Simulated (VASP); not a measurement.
Runs of VASP 6.6.1 on InAs. The structure is that of space group F-43m (No. 216), or close to it. The cells are those of the table. 

```csv
task,cell,smearing,gap on the mesh (eV),pressure (GPa)
relaxation of cell and atoms,"relaxed to 1e-06 GPa from a = 4.304 Å, angles 60.0°, 2 atoms",gaussian 0.1 eV,none,0.0
relaxation of cell and atoms,"relaxed to 1e-06 GPa from a = 4.236 Å, angles 60.0°, 2 atoms",gaussian 0.1 eV,none,0.0
relaxation of cell and atoms,"relaxed to 12.5 GPa from a = 4.086 Å, angles 60.0°, 2 atoms",gaussian 0.02 eV,0.40,12.5
single point,"a = 3.960 Å, angles 60.0°, 2 atoms",gaussian 0.02 eV,0.87,(a)
single point,"a = 4.236 Å, angles 60.0°, 2 atoms",gaussian 0.01 eV,none,(c)
single point,"a = 4.086 Å, angles 60.0°, 2 atoms",gaussian 0.02 eV,0.41,12.7
relaxation of cell and atoms,"relaxed to 7.5 GPa from a = 4.156 Å, angles 60.0°, 2 atoms",gaussian 0.01 eV,(b),7.5
relaxation of cell and atoms,"relaxed to 3 GPa from a = 4.236 Å, angles 60.0°, 2 atoms",gaussian 0.1 eV,none,3.0
single point,"a = 4.304 Å, angles 60.0°, 2 atoms",gaussian 0.1 eV,none,0.1
```

Alike in all rows: level PBEsol; potentials or basis VASP PAW PBE potentials, release 64 (In_d, As); no spin polarisation; k mesh 10 × 10 × 10; cutoff (eV) 500.

Fill in the values left out.

(a) 25.2; (b) 0.14; (c) 3.1.

Caveats: the PAW data sets were made with another functional, which shifts forces and pressure a little; spin-orbit coupling is left out, which moves the levels of the heavy elements; semilocal functionals underestimate gaps, and a narrow one can read as zero (at least some runs); the cell is relaxed towards a set pressure, so the run minimises the enthalpy, not the energy (at least some runs); the cell stands under pressure (at least some runs).

A k mesh can miss the band edges, and the runs leave out spin-orbit coupling on As, In.

A gap of «none» marks levels without a gap at the run's occupations.

Wall time of the runs with 2 atoms in the input: PBEsol single point (4 runs), 12 to 58 s each; PBEsol cell relaxation (5 runs), 41 s to 2.7 min each. They ran on one MPI rank of Intel Xeon (Emerald Rapids) or Intel Xeon 8481C. Launch command: `mpirun -np 1 vasp_std > vasp.out`. Each time covers all that its run computed. The hosts were shared with other jobs, which can slow a run.
